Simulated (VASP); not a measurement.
# Y3CoO (Pm-3m) in VASP: single point with r2SCAN

Aim: the single point of Y3CoO with r2SCAN.

All numbers are computed with VASP 6.6.1; they aren't measurements. Logs are shortened: lines on timing, memory, paths and dates and some standing lists are left out, and cuts for length are marked.

## 1. The cell of the first run

The structure is cubic, space group Pm-3m (No. 221). Conventional cell: a = 4.654 Å, b = 4.654 Å, c = 4.654 Å, α = 90.00°, β = 90.00°, γ = 90.00°. Within 4.3 Å of Co (site symmetry m-3m) lie 12 Y at 3.29 Å and 8 O at 4.03 Å. Within 3.1 Å of Y (site symmetry 4/mmm) lie 2 O at 2.33 Å. O (site symmetry m-3m) has 6 Y at 2.33 Å within 3.1 Å.

## 2. Single point, r2SCAN

Contents of POSCAR:

```
Y3CoO
1.0
    4.6543802300      0.0000000000      0.0000000000
    0.0000000000      4.6543802300      0.0000000000
    0.0000000000      0.0000000000      4.6543802300
Co Y O
1 3 1
Direct
    0.5000000000      0.5000000000      0.5000000000
    0.5000000000      0.0000000000      0.0000000000
    0.0000000000      0.5000000000      0.0000000000
    0.0000000000      0.0000000000      0.5000000000
    0.0000000000      0.0000000000      0.0000000000
```

Contents of INCAR.step1:

```
SYSTEM = Y3CoO
  ALGO = Normal
  EDIFF = 1E-5
  ENCUT = 660
  GGA = PE
  GGA_COMPAT = .FALSE.
  ISMEAR = -1
  LASPH = .TRUE.
  LCHARG = .FALSE.
  LREAL = .FALSE.
  LWAVE = .TRUE.
  NBANDS = 32
  NELM = 120
  PREC = Accurate
  SIGMA = 0.1
```

Contents of INCAR.step2:

```
SYSTEM = Y3CoO
  ALGO = Normal
  EDIFF = 1E-6
  ENCUT = 660
  GGA_COMPAT = .FALSE.
  ISIF = 2
  ISMEAR = -1
  ISTART = 1
  LASPH = .TRUE.
  LCHARG = .FALSE.
  LMIXTAU = .TRUE.
  LREAL = .FALSE.
  LWAVE = .FALSE.
  METAGGA = R2SCAN
  NBANDS = 32
  NELM = 120
  PREC = Accurate
  SIGMA = 0.1
```

Contents of KPOINTS:

```
k-points
0
G
  7 7 7
  0 0 0
```

Potentials or basis: VASP PAW PBE potentials, release 64 (Co, Y_sv, O).

Started as:

```
> cat potpaw_PBE.64/Co/POTCAR potpaw_PBE.64/Y_sv/POTCAR potpaw_PBE.64/O/POTCAR > POTCAR
> cp INCAR.step1 INCAR
> mpirun -np 1 vasp_std > vasp.out
> cp INCAR.step2 INCAR
> mpirun -np 1 vasp_std > vasp.out
```

OUTCAR:

```text
SYSTEM = Y3CoO
   EDIFF = 1E-6
   ENCUT = 660
   ISIF = 2
   ISMEAR = -1
   ISTART = 1
   LASPH = .TRUE.
   LREAL = .FALSE.
   METAGGA = R2SCAN
   NELM = 120
   PREC = Accurate

 ion  position               nearest neighbor table
   1  0.500  0.500  0.500-   2 3.29   3 3.29   4 3.29   2 3.29   3 3.29   2 3.29   4 3.29   2 3.29
                             3 3.29   4 3.29   3 3.29   4 3.29
   2  0.500  0.000  0.000-   5 2.33   5 2.33   4 3.29   1 3.29   1 3.29   4 3.29   1 3.29   3 3.29
                             1 3.29   3 3.29   4 3.29   3 3.29   4 3.29   3 3.29
   3  0.000  0.500  0.000-   5 2.33   5 2.33   4 3.29   1 3.29   1 3.29   4 3.29   2 3.29   4 3.29
                             2 3.29   4 3.29   1 3.29   2 3.29   1 3.29   2 3.29
   4  0.000  0.000  0.500-   5 2.33   5 2.33   3 3.29   1 3.29   2 3.29   3 3.29   2 3.29   1 3.29
                             3 3.29   3 3.29   1 3.29   2 3.29   2 3.29   1 3.29
   5  0.000  0.000  0.000-   2 2.33   3 2.33   4 2.33   4 2.33   3 2.33   2 2.33

  LATTYP: Found a simple cubic cell.
 ALAT       =     4.6543802300

  Lattice vectors:

 A1 = (   4.6543802300,   0.0000000000,   0.0000000000)
 A2 = (   0.0000000000,   4.6543802300,   0.0000000000)
 A3 = (   0.0000000000,   0.0000000000,   4.6543802300)

Analysis of symmetry for initial positions (statically):
=====================================================================
 Subroutine PRICEL returns:
 Original cell was already a primitive cell.

 Routine SETGRP: Setting up the symmetry group for a
 simple cubic supercell.

 Subroutine GETGRP returns: Found 48 space group operations
 (whereof 48 operations were pure point group operations)
 out of a pool of 48 trial point group operations.

The static configuration has the point symmetry O_h .

Analysis of symmetry for dynamics (positions and initial velocities):
=====================================================================
 Subroutine PRICEL returns:
 Original cell was already a primitive cell.

 Routine SETGRP: Setting up the symmetry group for a
 simple cubic supercell.

 Subroutine GETGRP returns: Found 48 space group operations
 (whereof 48 operations were pure point group operations)
 out of a pool of 48 trial point group operations.

The dynamic configuration has the point symmetry O_h .

 Subroutine INISYM returns: Found 48 space group operations
 (whereof 48 operations are pure point group operations),
 and found     1 'primitive' translations

----------------------------------------------------------------------------------------

                                     Primitive cell

  volume of cell :     100.8290

  direct lattice vectors                    reciprocal lattice vectors
     4.654380230  0.000000000  0.000000000     0.214851377  0.000000000  0.000000000
     0.000000000  4.654380230  0.000000000     0.000000000  0.214851377  0.000000000
     0.000000000  0.000000000  4.654380230     0.000000000  0.000000000  0.214851377

  length of vectors
     4.654380230  4.654380230  4.654380230     0.214851377  0.214851377  0.214851377

  position of ions in fractional coordinates (direct lattice)
     0.500000000  0.500000000  0.500000000
     0.500000000  0.000000000  0.000000000
     0.000000000  0.500000000  0.000000000
     0.000000000  0.000000000  0.500000000
     0.000000000  0.000000000  0.000000000

  ion indices of the primitive-cell ions
   primitive index   ion index
                 1           1
                 2           2
                 3           3
                 4           4
                 5           5

----------------------------------------------------------------------------------------

 KPOINTS: k-points

Automatic generation of k-mesh.
 Grid dimensions read from file:
 generate k-points for:    7    7    7

 Generating k-lattice:

  Cartesian coordinates                     Fractional coordinates (reciprocal lattice)
     0.030693054  0.000000000  0.000000000     0.142857143  0.000000000  0.000000000
     0.000000000  0.030693054  0.000000000     0.000000000  0.142857143  0.000000000
     0.000000000  0.000000000  0.030693054     0.000000000  0.000000000  0.142857143

  Length of vectors
     0.030693054  0.030693054  0.030693054

  Shift w.r.t. Gamma in fractional coordinates (k-lattice)
     0.000000000  0.000000000  0.000000000

 Subroutine IBZKPT returns following result:
 ===========================================

 Found     20 irreducible k-points:

 Following reciprocal coordinates:
            Coordinates               Weight
  0.000000  0.000000  0.000000      1.000000
  0.142857  0.000000  0.000000      6.000000
  0.285714  0.000000  0.000000      6.000000
  0.428571  0.000000  0.000000      6.000000
  0.142857  0.142857  0.000000     12.000000
  0.285714  0.142857  0.000000     24.000000
[... 12 lines left out ...]
  0.428571  0.428571  0.285714     24.000000
  0.428571  0.428571  0.428571      8.000000
   k-points           NKPTS =     20   k-points in BZ     NKDIM =     20   number of bands    NBANDS=     32
   number of dos      NEDOS =    301   number of ions     NIONS =      5
   total plane-waves  NPLWV =  64000
   dimension x,y,z NGX =    40 NGY =   40 NGZ =   40
   dimension x,y,z NGXF=    80 NGYF=   80 NGZF=   80
   ions per type =               1   3   1
   NGX,Y,Z   is equivalent  to a cutoff of  14.29, 14.29, 14.29 a.u.
   NGXF,Y,Z  is equivalent  to a cutoff of  28.57, 28.57, 28.57 a.u.
 SYSTEM =  Y3CoO
   PREC   = accura    normal or accurate (medium, high low for compatibility)
   ISTART =      1    job   : 0-new  1-cont  2-samecut
   ICHARG =      0    charge: 1-file 2-atom 10-const
   ISPIN  =      1    spin polarized calculation?
   LNONCOLLINEAR =      F non collinear calculations
   LSORBIT =      F    spin-orbit coupling
   LASPH  =      T    aspherical Exc in radial PAW
   ENCUT  =  660.0 eV  48.51 Ry    6.96 a.u.   9.75  9.75  9.75*2*pi/ulx,y,z
   NELM   =    120;   NELMIN=  2; NELMDL=  0     # of ELM steps
   EDIFF  = 0.1E-05   stopping-criterion for ELM
   LREAL  =      F    real-space projection
   EDIFFG = 0.1E-04   stopping-criterion for IOM
   NSW    =      0    number of steps for IOM
   IBRION =     -1    ionic relax: 0-MD 1-quasi-New 2-CG
   NFREE  =      0    steps in history (QN), initial steepest desc. (CG)
   ISIF   =      2    stress and relaxation
   ISYM   =      2    0-nonsym 1-usesym 2-fastsym
   POTIM  = 0.5000    time-step for ionic-motion
   TEBEG  =    0.0;   TEEND  =   0.0 temperature during run
   PSTRESS=    0.0 pullay stress
   NELECT =      48.0000    total number of electrons
   NUPDOWN=      -1.0000    fix difference up-down
   EMIN   =  10.00;   EMAX   =-10.00  energy-range for DOS
   EFERMI =   0.00;   METHOD = LEGACY
   ISMEAR =    -1;   SIGMA  =   0.10  broadening in eV -4-tet -1-fermi 0-gaus
   EFERMI_NEDOS =   21; number of points for ismear=-14 and -15
   IALGO  =     38    algorithm
   IMIX   =      4    mixing-type and parameters
     AMIX     =   0.40;   BMIX     =  1.00
     AMIX_MAG =   1.60;   BMIX_MAG =  1.00
  volume/ion in A,a.u.               =      20.17       136.09
  Fermi-wavevector in a.u.,A,eV,Ry     =   1.278282  2.415603 22.231990  1.634005
  Thomas-Fermi vector in A             =   2.410834
   LORBIT       =      0    0 simple, 1 ext, 2 COOP (PROOUT), +10 PAW based schemes
   METAGGA = R2SCAN    functional components
   LHFCALC =     F    Hartree Fock is set to
   AEXX    =    0.0000 exact exchange contribution
   IVDW    =     0    specifies the selected vdW correction
   LEPSILON=     F    determine dielectric tensor
   LRPA    =     F    only Hartree local field effects (RPA)
 non-spin polarized calculation
  energy-cutoff  :      660.00
  volume of cell :      100.83
 maximum number of plane-waves:      3896
 NGX is ok and might be reduce to    40

 number of electron      48.0000004 magnetization

 Free energy of the ion-electron system (eV)
  ---------------------------------------------------
  ext. energy  EPLUGINS =         0.00000000
  ---------------------------------------------------
  free energy    TOTEN  =       -85.32763267 eV

  energy without entropy =      -85.12952230  energy(sigma->0) =      -85.22857748

 E-fermi :   4.7629     XC(G=0): -11.2983

 val. band max:        4.7596387277   @ k =   0.4286   0.4286   0.1429
 cond. band min:       4.7823111618   @ k =   0.2857   0.2857   0.0000
 fundamental gap:      0.0226724341
 Fermi energy:         4.7629138431

 k-point     1 :       0.0000    0.0000    0.0000
  band No.  band energies     occupation
      1     -39.5312      2.00000
      2     -39.3220      2.00000
      3     -39.3220      2.00000
      4     -19.3913      2.00000
      5     -19.3913      2.00000
      6     -19.3913      2.00000
[... 24 lines left out ...]
     31       8.7218      0.00000
     32       8.7832      0.00000

 k-point     2 :       0.1429    0.0000    0.0000
  band No.  band energies     occupation
      1     -39.5220      2.00000
      2     -39.3309      2.00000
      3     -39.3219      2.00000
      4     -19.4747      2.00000
      5     -19.3703      2.00000
      6     -19.3703      2.00000
[... 24 lines left out ...]
     31       8.6092      0.00000
     32       8.9186      0.00000

 k-point     3 :       0.2857    0.0000    0.0000
  band No.  band energies     occupation
      1     -39.4971      2.00000
      2     -39.3550      2.00000
      3     -39.3216      2.00000
      4     -19.6649      2.00000
      5     -19.3181      2.00000
      6     -19.3180      2.00000
[... 24 lines left out ...]
     31       8.2623      0.00000
     32       9.0719      0.00000

 k-point     4 :       0.4286    0.0000    0.0000
  band No.  band energies     occupation
      1     -39.4680      2.00000
      2     -39.3835      2.00000
      3     -39.3214      2.00000
      4     -19.8097      2.00000
      5     -19.2687      2.00000
      6     -19.2687      2.00000
[... 514 lines left out ...]
     31       7.6895      0.00000
     32       9.1909      0.00000

 k-point    19 :       0.4286    0.4286    0.2857
  band No.  band energies     occupation
      1     -39.4045      2.00000
      2     -39.3849      2.00000
      3     -39.3768      2.00000
      4     -20.8812      2.00000
      5     -19.0743      2.00000
      6     -19.0060      2.00000
[... 24 lines left out ...]
     31       7.1781      0.00000
     32       9.3416      0.00000

 k-point    20 :       0.4286    0.4286    0.4286
  band No.  band energies     occupation
      1     -39.3951      2.00000
      2     -39.3847      2.00000
      3     -39.3847      2.00000
      4     -21.0419      2.00000
      5     -19.0756      2.00000
      6     -19.0693      2.00000
[... 24 lines left out ...]
     31       6.8286      0.00000
     32       9.5044      0.00000

------------------------ aborting loop because EDIFF is reached ----------------------------------------

  FORCE on cell =-STRESS in cart. coord.  units (eV):
  Direction    XX          YY          ZZ          XY          YZ          ZX
  --------------------------------------------------------------------------------------
  -------------------------------------------------------------------------------------
  Total       -0.3558208     -0.3558208     -0.3558208      0.0000000     -0.0000000      0.0000000
  in kB       -5.6540076     -5.6540076     -5.6540076      0.0000000     -0.0000000      0.0000000
  external PRESSURE =      -5.6540076 kB  Pullay stress =       0.0000000 kB

 VOLUME and BASIS-vectors are now :
 -----------------------------------------------------------------------------
  energy-cutoff  :      660.00
  volume of cell :      100.83
      direct lattice vectors                 reciprocal lattice vectors
     4.654380230  0.000000000  0.000000000     0.214851377  0.000000000  0.000000000
     0.000000000  4.654380230  0.000000000     0.000000000  0.214851377  0.000000000
     0.000000000  0.000000000  4.654380230     0.000000000  0.000000000  0.214851377

 POSITION                                       TOTAL-FORCE (eV/Angst)
 -----------------------------------------------------------------------------------
      2.32719      2.32719      2.32719         0.000000      0.000000      0.000000
      2.32719      0.00000      0.00000         0.000000      0.000000      0.000000
      0.00000      2.32719      0.00000         0.000000      0.000000      0.000000
      0.00000      0.00000      2.32719         0.000000      0.000000      0.000000
      0.00000      0.00000      0.00000         0.000000      0.000000      0.000000
 -----------------------------------------------------------------------------------
    total drift:                               -0.000000      0.000000     -0.000000

  FREE ENERGIE OF THE ION-ELECTRON SYSTEM (eV)
  ---------------------------------------------------
  free  energy   TOTEN  =       -85.3276326688 eV

  energy  without entropy=      -85.1295222991  energy(sigma->0) =      -85.22857748
```

It took 11 min on 1 thread of Intel Xeon 8481C, shared host; peak memory 0.33 GiB.

Results:

```yaml
Free_energy: -85.3276 eV
Pressure: -0.6 GPa
Band_gap_on_the_k_mesh: zero (bands 24 and 25 overlap by 0.82 eV)
```

Caveat: the PAW data sets were made with another functional, which shifts forces and pressure a little; the run has no spin polarisation. Spin polarisation is off, so any magnetic state and its effect on volume and gap are missing.

The gap in the log of VASP goes by the Fermi energy; the results here count the filled bands.